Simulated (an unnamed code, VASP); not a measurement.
CaSe in VASP and in the unnamed code

```
Ca Se
1.0
     0.00000    2.93402    2.93402
     2.93402    0.00000    2.93402
     2.93402    2.93402    0.00000
Ca Se
1 1
Cartesian
  0.0000 0.0000 0.0000
  2.9340 2.9340 2.9340
```

Alike in both runs: functional PBEsol; k mesh 8 × 8 × 8; occupations gaussian, width 0.02 eV; no spin polarisation.

The unnamed code relaxed the structure, and its values are those at the end. VASP's run is a single point on that final structure, the one shown.

```csv
,VASP,unnamed code
version,VASP 6.6.1,unnamed code
potentials or method,"VASP PAW PBE potentials, release 64 (Ca_sv, Se)","scalar-relativistic, plane waves, PAW"
plane-wave cutoff (eV),500,420
valence electrons in the cell,16,26
```

|  | VASP | unnamed code | unnamed code less VASP |
| --- | --- | --- | --- |
| gap on the k mesh at the Fermi level (eV) | 1.87 | 1.88 | +0.012 |
| least direct gap on the mesh (eV) | 2.84 | 2.85 | +0.011 |
| pressure (GPa) | 0.2 | 0.0 | -0.21 |

VASP's potentials were made for PBE, not for PBEsol, and the unnamed code warns of the same on its side. VASP's potentials hold 16 valence electrons a cell and the unnamed code's 26, so a difference there can come from the potentials and not from the codes.

Run times:

|  | VASP | unnamed code |
| --- | --- | --- |
| wall time | not given | 1.6 s |
| run on | 1 core | 4 threads |
| processor | Intel Xeon 8259CL | Intel Xeon 6975P-C (Granite Rapids) |
| launch command | `mpirun -np 1 vasp_std > vasp.out` | `dft run input.yaml --threads 4 --pin off --max-ram 12288MiB --backend cpu --events-out ev --progress --plain --runs-dir out` |

Each run was timed once on a shared host, so it is rough. The unnamed code's time covers its whole relaxation, of 4 steps. The unnamed code was a development build. These times show the scale of the cost.
